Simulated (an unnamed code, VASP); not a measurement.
InSb: VASP beside the unnamed code

```
In Sb
1.0
    -0.02049    3.26536    3.28584
     3.26536   -0.02049    3.28584
     3.24487    3.24487    0.00000
In Sb
1 1
Direct
  0.99898 0.99898 0.00102
  0.25102 0.25102 0.24898
```

Change from the starting cell: strained cell.

Alike in both runs: functional r2SCAN; k mesh 10 × 10 × 10; occupations gaussian, width 0.1 eV; no spin polarisation.

The unnamed code relaxed the structure, and its values are those at the end. VASP's run is a single point on that final structure, the one shown.

```csv
,VASP,unnamed code
version,VASP 6.6.1,unnamed code
potentials or method,"VASP PAW PBE potentials, release 64 (In_d, Sb)","scalar-relativistic, plane waves, PAW"
plane-wave cutoff (eV),550,500
valence electrons in the cell,18,28
```

```csv
,VASP,unnamed code,unnamed code less VASP
gap on the k mesh at the Fermi level (eV),none,none,-
pressure (GPa),0.2,0.2,+0.02
```

VASP's potentials were made for PBE, not for r2SCAN. A gap of «none» marks a metal or a gap that the smearing closes. VASP's potentials hold 18 valence electrons a cell and the unnamed code's 28, so a difference there can come from the potentials and not from the codes. The unnamed code's warnings: stress scf threshold loose.

Spin-orbit coupling is off throughout.

Cost of the runs:

|  | VASP | unnamed code |
| --- | --- | --- |
| wall time | not given | 69 s |
| run on | 1 core | 4 threads |
| processor | virtual AMD Turin | Arm Neoverse V1 |
| launch command | `mpirun -np 1 vasp_std > vasp.out` | `dft run input.yaml --threads 4 --pin off --max-ram 8192MiB --backend cpu --events-out ev --progress --plain --runs-dir out` |

Each run was timed once on a shared host, so it is rough. The unnamed code's time covers its whole relaxation, of 4 steps. The unnamed code was a development build.
